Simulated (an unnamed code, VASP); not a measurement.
CsBr: VASP beside the unnamed code

Contents of INCAR:

```
PREC = Accurate
ENCUT = 500
EDIFF = 1E-6
ISMEAR = 0
SIGMA = 0.05
LREAL = F
LASPH = T
NELM = 120
ALGO = Normal
ISIF = 2
LWAVE = F
LCHARG = T
GGA = PS
LELF = T
LVHAR = T
NBANDS = 15
GGA_COMPAT = F
```

Contents of KPOINTS:

```
regular mesh
0
Gamma
  6 6 6
```

The input POSCAR:

```
CsBr
1.0
    4.1342037484      0.0000000000      0.0000000000
    0.0000000000      4.1342037484      0.0000000000
    0.0000000000      0.0000000000      4.1342037484
Cs Br
1 1
Direct
    0.0146324875      0.0000000000      0.0000000000
    0.4756615769      0.5000000000      0.5000000000
```

Input for the unnamed code:

```yaml
crystal:
  lattice:
    - [4.1342037484, 0.0, 0.0]
    - [0.0, 4.1342037484, 0.0]
    - [0.0, 0.0, 4.1342037484]
  atoms:
    - { symbol: Cs, position: [0.0146324875, 0.0, 0.0] }
    - { symbol: Br, position: [0.4756615769, 0.5, 0.5] }
basis:
  ecutwfc: 420
kpoints:
  mp_grid: { grid: [6, 6, 6] }
hamiltonian:
  xc: pbesol
scf:
  occupations: { method: gaussian, width: 0.05 }
output:
  forces: true
  stress: true
  eigenvalues: true
```

Change from the starting cell: mode 4 frozen in at -0.103 Å, equal normal strain along x, y and z -0.0250.

Alike in both runs: task single point; functional PBEsol; k mesh 6 × 6 × 6; occupations gaussian, width 0.05 eV; no spin polarisation.

|  | VASP | unnamed code |
| --- | --- | --- |
| version | VASP 6.6.1 | unnamed code |
| potentials or method | VASP PAW PBE potentials, release 64 (Cs_sv, Br), cutoff 500 eV | scalar-relativistic, plane waves, PAW |
| valence electrons in the cell | 16 | 16 |

```csv
,VASP,unnamed code,unnamed code less VASP
gap on the k mesh at the Fermi level (eV),4.60,4.62,+0.020
least direct gap on the mesh (eV),4.60,4.62,+0.020
pressure (GPa),1.8,1.7,-0.09
"traceless stress, the component that is largest in VASP (GPa)",-0.09,-0.08,+0.002
rms of the force components (eV/Å),0.129,0.126,-0.0028
```

VASP's potentials were made for PBE, not for PBEsol. Atom by atom the forces differ by 0.003 eV/Å (rms over components). With one functional, cell and mesh, what is left measures potentials, basis and numerics.

Neither program's run includes spin-orbit coupling.

Run times:

- unnamed code: 3.2 s of wall time on 1 thread of an Arm Neoverse V2, started by `dft run input.yaml --threads 1 --pin off --max-ram 2048MiB --backend cpu --events-out ev --progress --plain --runs-dir out`.

Each run was timed once on a shared host, so it is rough. A run may also have computed things that aren't shown. The unnamed code was a development build.
